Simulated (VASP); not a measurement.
# GeH in VASP: further runs

The runs below take GeH through single point, with PBE.

Everything below comes from runs of VASP 6.6.1. Logs are shortened: lines on timing, memory, paths and dates and some standing lists are left out, and cuts for length are marked.

## Step 1: The cell of the first run

The cell holds a slab with vacuum, 4 atoms: a = 3.972 Å, b = 4.002 Å, c = 31.372 Å, α = 90.00°, β = 90.00°, γ = 119.75°.

## Step 2: Single point, PBE (uniaxial x strain -1.0%)

Contents of INCAR:

```
SYSTEM = GeH
PREC = Accurate ; ENCUT = 410
EDIFF = 1E-6 ; ISMEAR = -1
SIGMA = 0.02 ; LREAL = .False.
LASPH = .True. ; NELM = 120
ALGO = Normal ; ISIF = 2
LWAVE = .False. ; LCHARG = .True.
LDIPOL = .True. ; IDIPOL = 3
DIPOL = 0.5 0.5 0.319 ; GGA = PE
LELF = .True. ; LVHAR = .True.
LVACPOTAV = .True. ; NBANDS = 23
GGA_COMPAT = .False. ; NELMDL = -8
```

Contents of KPOINTS:

```
Automatic mesh
0
Gamma
  12 12 1
  0 0 0
```

Contents of POSCAR:

```
GeH
1.0
    3.9716995003      0.0000000000      0.0000000000
   -1.9858497501      3.4743360237      0.0000000000
    0.0000000000      0.0000000000     31.3716000000
Ge H
2 2
Direct
    0.3338072849      0.6676145697      0.3305814421
    0.6661927151      0.3323854303      0.3069378429
    0.3338735932      0.6677471864      0.3794843711
    0.6661264068      0.3322528136      0.2580349139
```

Potentials or basis: VASP PAW PBE potentials, release 64 (Ge_d, H).

Launch:

```sh
$ cat potpaw_PBE.64/Ge_d/POTCAR potpaw_PBE.64/H/POTCAR > POTCAR
$ mpirun -np 1 vasp_std > vasp.out
```

OUTCAR:

```text
SYSTEM = GeH
   PREC = Accurate
   ENCUT = 410
   EDIFF = 1E-6
   ISMEAR = -1
   LREAL = .False.
   LASPH = .True.
   NELM = 120
   ISIF = 2
   GGA = PE
   NELMDL = -8

 ion  position               nearest neighbor table
   1  0.334  0.668  0.331-   3 1.53   2 2.42   2 2.42   2 2.43
   2  0.666  0.332  0.307-   4 1.53   1 2.42   1 2.42   1 2.43
   3  0.334  0.668  0.379-   1 1.53
   4  0.666  0.332  0.258-   2 1.53

  LATTYP: Found a base centered orthorhombic cell.
 ALAT       =     3.9716995003
 B/A-ratio  =     1.7495462703
 C/A-ratio  =     7.8987848899

  Lattice vectors:

 A1 = (   1.9858497501,  -3.4743360237,   0.0000000000)
 A2 = (   1.9858497502,   3.4743360237,   0.0000000000)
 A3 = (   0.0000000000,   0.0000000000,  31.3716000000)

Analysis of symmetry for initial positions (statically):
=====================================================================
 Subroutine PRICEL returns:
 Original cell was already a primitive cell.

 Routine SETGRP: Setting up the symmetry group for a
 base centered orthorhombic supercell.

 Subroutine GETGRP returns: Found  4 space group operations
 (whereof  2 operations were pure point group operations)
 out of a pool of  8 trial point group operations.

The static configuration has the point symmetry C_1h.
 The point group associated with its full space group is C_2h.

Analysis of symmetry for dynamics (positions and initial velocities):
=====================================================================
 Subroutine PRICEL returns:
 Original cell was already a primitive cell.

 Routine SETGRP: Setting up the symmetry group for a
 base centered orthorhombic supercell.

 Subroutine GETGRP returns: Found  4 space group operations
 (whereof  2 operations were pure point group operations)
 out of a pool of  8 trial point group operations.

The dynamic configuration has the point symmetry C_1h.
 The point group associated with its full space group is C_2h.

 Subroutine INISYM returns: Found  4 space group operations
 (whereof  2 operations are pure point group operations),
 and found     1 'primitive' translations

----------------------------------------------------------------------------------------

                                     Primitive cell

  volume of cell :     432.8973

  direct lattice vectors                    reciprocal lattice vectors
     3.971699500  0.000000000  0.000000000     0.251781385  0.143912390  0.000000000
    -1.985849750  3.474336024  0.000000000     0.000000000  0.287824780  0.000000000
     0.000000000  0.000000000 31.371600000     0.000000000  0.000000000  0.031875964

  length of vectors
     3.971699500  4.001825838 31.371600000     0.290008003  0.287824780  0.031875964

  position of ions in fractional coordinates (direct lattice)
     0.333807285  0.667614570  0.330581442
     0.666192715  0.332385430  0.306937843
     0.333873593  0.667747186  0.379484371
     0.666126407  0.332252814  0.258034914

  ion indices of the primitive-cell ions
   primitive index   ion index
                 1           1
                 2           2
                 3           3
                 4           4

----------------------------------------------------------------------------------------

 KPOINTS: Automatic mesh

Automatic generation of k-mesh.
 Grid dimensions read from file:
 generate k-points for:   12   12    1

 Generating k-lattice:

  Cartesian coordinates                     Fractional coordinates (reciprocal lattice)
     0.020981782  0.011992699  0.000000000     0.083333333  0.000000000  0.000000000
     0.000000000  0.023985398  0.000000000     0.000000000  0.083333333  0.000000000
     0.000000000  0.000000000  0.031875964     0.000000000  0.000000000  1.000000000

  Length of vectors
     0.024167334  0.023985398  0.031875964

  Shift w.r.t. Gamma in fractional coordinates (k-lattice)
     0.000000000  0.000000000  0.000000000

 Subroutine IBZKPT returns following result:
 ===========================================

 Found     43 irreducible k-points:

 Following reciprocal coordinates:
            Coordinates               Weight
  0.000000  0.000000  0.000000      1.000000
  0.083333  0.000000  0.000000      4.000000
  0.166667  0.000000  0.000000      4.000000
  0.250000  0.000000  0.000000      4.000000
  0.333333  0.000000  0.000000      4.000000
  0.416667  0.000000  0.000000      4.000000
[... 16 lines left out ...]
  0.333333  0.166667  0.000000      4.000000
  0.416667  0.166667  0.000000      4.000000
 [... further k-points ...]
   k-points           NKPTS =     43   k-points in BZ     NKDIM =     43   number of bands    NBANDS=     23
   number of dos      NEDOS =    301   number of ions     NIONS =      4
   total plane-waves  NPLWV = 164640
   dimension x,y,z NGX =    28 NGY =   28 NGZ =  210
   dimension x,y,z NGXF=    56 NGYF=   56 NGZF=  420
   ions per type =               2   2
   NGX,Y,Z   is equivalent  to a cutoff of  11.72, 11.63, 11.13 a.u.
   NGXF,Y,Z  is equivalent  to a cutoff of  23.44, 23.26, 22.26 a.u.
 SYSTEM =  GeH
   PREC   = accura    normal or accurate (medium, high low for compatibility)
   ISTART =      0    job   : 0-new  1-cont  2-samecut
   ICHARG =      2    charge: 1-file 2-atom 10-const
   ISPIN  =      1    spin polarized calculation?
   LNONCOLLINEAR =      F non collinear calculations
   LSORBIT =      F    spin-orbit coupling
   LASPH  =      T    aspherical Exc in radial PAW
   ENCUT  =  410.0 eV  30.13 Ry    5.49 a.u.   6.56  6.61 51.79*2*pi/ulx,y,z
   NELM   =    120;   NELMIN=  2; NELMDL= -8     # of ELM steps
   EDIFF  = 0.1E-05   stopping-criterion for ELM
   LREAL  =      F    real-space projection
   EDIFFG = 0.1E-04   stopping-criterion for IOM
   NSW    =      0    number of steps for IOM
   IBRION =     -1    ionic relax: 0-MD 1-quasi-New 2-CG
   NFREE  =      0    steps in history (QN), initial steepest desc. (CG)
   ISIF   =      2    stress and relaxation
   ISYM   =      2    0-nonsym 1-usesym 2-fastsym
   POTIM  = 0.5000    time-step for ionic-motion
   TEBEG  =    0.0;   TEEND  =   0.0 temperature during run
   PSTRESS=    0.0 pullay stress
   NELECT =      30.0000    total number of electrons
   NUPDOWN=      -1.0000    fix difference up-down
   EMIN   =  10.00;   EMAX   =-10.00  energy-range for DOS
   EFERMI =   0.00;   METHOD = LEGACY
   ISMEAR =    -1;   SIGMA  =   0.02  broadening in eV -4-tet -1-fermi 0-gaus
   EFERMI_NEDOS =   21; number of points for ismear=-14 and -15
   IALGO  =     38    algorithm
   IMIX   =      4    mixing-type and parameters
     AMIX     =   0.40;   BMIX     =  1.00
     AMIX_MAG =   1.60;   BMIX_MAG =  1.00
  volume/ion in A,a.u.               =     108.22       730.33
  Fermi-wavevector in a.u.,A,eV,Ry     =   0.672440  1.270728  6.152224  0.452176
  Thomas-Fermi vector in A             =   1.748561
   LORBIT       =      0    0 simple, 1 ext, 2 COOP (PROOUT), +10 PAW based schemes
   GGA     = PE    functional components
   LHFCALC =     F    Hartree Fock is set to
   AEXX    =    0.0000 exact exchange contribution
   IVDW    =     0    specifies the selected vdW correction
   LEPSILON=     F    determine dielectric tensor
   LRPA    =     F    only Hartree local field effects (RPA)
 non-spin polarized calculation
  energy-cutoff  :      410.00
  volume of cell :      432.90
 maximum number of plane-waves:      8259
 NGX is ok and might be reduce to    28
   NGX = 13   NGY = 13   NGZ =103

 dipolmoment           0.000000      0.000000     -0.000001 electrons x Angstroem

 number of electron      30.0000022 magnetization

 dipolmoment           0.000000      0.000000      0.000008 electrons x Angstroem

 Free energy of the ion-electron system (eV)
  ---------------------------------------------------
  ext. energy  EPLUGINS =         0.00000000
  ---------------------------------------------------
  free energy    TOTEN  =       -15.38144613 eV

  energy without entropy =      -15.38144613  energy(sigma->0) =      -15.38144613

 E-fermi :  -3.2922     XC(G=0):  -1.6575

 val. band max:       -3.7456720449   @ k =   0.0000   0.0000   0.0000
 cond. band min:      -2.4832547548   @ k =   0.0000   0.0000   0.0000
 fundamental gap:      1.2624172901
 Fermi energy:        -3.2922261914

 k-point     1 :       0.0000    0.0000    0.0000
  band No.  band energies     occupation
      1     -27.8548      2.00000
      2     -27.8482      2.00000
      3     -27.7761      2.00000
      4     -27.7739      2.00000
      5     -27.7421      2.00000
      6     -27.6952      2.00000
[... 15 lines left out ...]
     22       1.1857      0.00000
     23       1.6825      0.00000

 k-point     2 :       0.0833    0.0000    0.0000
  band No.  band energies     occupation
      1     -27.8575      2.00000
      2     -27.8520      2.00000
      3     -27.7712      2.00000
      4     -27.7688      2.00000
      5     -27.7434      2.00000
      6     -27.6935      2.00000
[... 15 lines left out ...]
     22       1.2681      0.00000
     23       1.7790      0.00000

 k-point     3 :       0.1667    0.0000    0.0000
  band No.  band energies     occupation
      1     -27.8638      2.00000
      2     -27.8586      2.00000
      3     -27.7665      2.00000
      4     -27.7544      2.00000
      5     -27.7451      2.00000
      6     -27.6874      2.00000
[... 15 lines left out ...]
     22       1.5062      0.00000
     23       1.9521      0.00000
[... 495 lines left out ...]
 k-point    23 :       0.3333    0.1667    0.0000
  band No.  band energies     occupation
      1     -27.9006      2.00000
      2     -27.8369      2.00000
      3     -27.7972      2.00000
      4     -27.7325      2.00000
      5     -27.7063      2.00000
      6     -27.6643      2.00000
[... 15 lines left out ...]
     22       3.5886      0.00000
     23       3.7053      0.00000

 k-point    24 :       0.4167    0.1667    0.0000
  band No.  band energies     occupation
      1     -27.9021      2.00000
      2     -27.8322      2.00000
      3     -27.8025      2.00000
      4     -27.7315      2.00000
      5     -27.7049      2.00000
      6     -27.6565      2.00000
[... 15 lines left out ...]
     22       4.1061      0.00000
     23       4.3084      0.00000

 [... further k-points ...]
[... 5 lines left out ...]
  --------------------------------------------------------------------------------------
  -------------------------------------------------------------------------------------
  Total        1.1340475      0.7873078      0.6266267      0.0000000      0.0077037      0.0000000
  in kB        4.1971738      2.9138705      2.3191809      0.0000000      0.0285119      0.0000000
  external PRESSURE =       3.1434084 kB  Pullay stress =       0.0000000 kB

 VOLUME and BASIS-vectors are now :
 -----------------------------------------------------------------------------
  energy-cutoff  :      410.00
  volume of cell :      432.90
      direct lattice vectors                 reciprocal lattice vectors
     3.971699500  0.000000000  0.000000000     0.251781385  0.143912390  0.000000000
    -1.985849750  3.474336024  0.000000000     0.000000000  0.287824780  0.000000000
     0.000000000  0.000000000 31.371600000     0.000000000  0.000000000  0.031875964

 POSITION                                       TOTAL-FORCE (eV/Angst)
 -----------------------------------------------------------------------------------
      0.00000      2.31952     10.37087         0.000000      0.010287     -0.034754
      1.98585      1.15482      9.62913        -0.000000     -0.010287      0.034754
      0.00000      2.31998     11.90503         0.000000      0.000200      0.224830
      1.98585      1.15436      8.09497        -0.000000     -0.000200     -0.224830
 -----------------------------------------------------------------------------------
    total drift:                                0.000000      0.000011      0.000105

  FREE ENERGIE OF THE ION-ELECTRON SYSTEM (eV)
  ---------------------------------------------------
  free  energy   TOTEN  =       -15.3814461269 eV

  energy  without entropy=      -15.3814461269  energy(sigma->0) =      -15.38144613

 vacuum level on the upper side and lower side of the slab         1.028         1.028
```

Wall time 15 min (1 thread of Oxide Virtual Turin-like, shared host); peak memory 0.53 GiB.

Results:

```
Free energy            : -15.3814 eV
Largest force          : 0.225 eV/Å
Band gap on the k mesh : 1.26 eV
```

Forces on the atoms (eV/Å):
```
Ge   0.000  0.010 -0.035
Ge   0.000 -0.010  0.035
H    0.000  0.000  0.225
H    0.000  0.000 -0.225
```

Levels at points of the mesh, in eV from the valence-band top:
| k point | band 13 | band 14 | band 15 | band 16 | band 17 | band 18 |
| --- | --- | --- | --- | --- | --- | --- |
| (0.00, 0.00, 0.00) | -2.64 | -0.08 | 0.00 | 1.26 | 3.68 | 4.14 |
| (0.50, 0.00, 0.00) | -3.82 | -2.94 | -1.66 | 1.93 | 3.70 | 4.67 |
| (0.00, 0.50, 0.00) | -3.82 | -2.96 | -1.56 | 2.06 | 3.69 | 4.64 |

Caveat: the cell differs from its parent crystal (uniaxial x strain -1.0%).

## Step 3: Single point, PBE (uniaxial x strain +1.0%)

Contents of INCAR:

```
  PREC = Accurate
  ENCUT = 410
  EDIFF = 1E-6
  ISMEAR = -1
  SIGMA = 0.02
  LREAL = F
  LASPH = T
  NELM = 120
  ALGO = Normal
  ISIF = 2
  LWAVE = F
  LCHARG = T
  LDIPOL = T
  IDIPOL = 3
  DIPOL = 0.5 0.5 0.319
  GGA = PE
  LELF = T
  LVHAR = T
  LVACPOTAV = T
  NBANDS = 23
  GGA_COMPAT = F
  NELMDL = -8
```

Contents of KPOINTS:

```
regular mesh
0
Gamma
  12 12 1
```

Contents of POSCAR:

```
GeH
1.0
    4.0519358538      0.0000000000      0.0000000000
   -2.0259679269      3.4743360237      0.0000000000
    0.0000000000      0.0000000000     31.3716000000
Ge H
2 2
Direct
    0.3328776045      0.6657552089      0.3303352996
    0.6671223955      0.3342447911      0.3071839854
    0.3327773873      0.6655547747      0.3792689782
    0.6672226127      0.3344452253      0.2582503068
```

Potentials or basis: VASP PAW PBE potentials, release 64 (Ge_d, H).

Launch:

```sh
$ cat potpaw_PBE.64/Ge_d/POTCAR potpaw_PBE.64/H/POTCAR > POTCAR
$ mpirun -np 1 vasp_std > vasp.out
```

Wall time 12 min (1 thread of Oxide Virtual Turin-like, shared host); peak memory 0.53 GiB.

It converged, with:

```
Free energy            : -15.3968 eV
Largest force          : 0.227 eV/Å
Band gap on the k mesh : 1.11 eV
```

Forces on the atoms (eV/Å):
```
Ge   0.000 -0.010 -0.048
Ge   0.000  0.010  0.048
H    0.000  0.000  0.227
H    0.000  0.000 -0.227
```

Levels at points of the mesh, in eV from the valence-band top:
```
           k point  band 11  band 12  band 13  band 14  band 15  band 16  band 17  band 18  band 19  band 20
(0.00, 0.00, 0.00)   -11.24    -6.30    -2.50    -0.08     0.00     1.11     3.83     4.13     4.18     4.37
(0.50, 0.00, 0.00)    -9.38    -7.77    -3.69    -2.84    -1.54     2.01     3.81     4.75     6.70     6.81
(0.00, 0.50, 0.00)    -9.34    -7.77    -3.68    -2.82    -1.63     1.88     3.83     4.78     6.64     6.82
```

Caveat: the cell differs from its parent crystal (uniaxial x strain +1.0%).
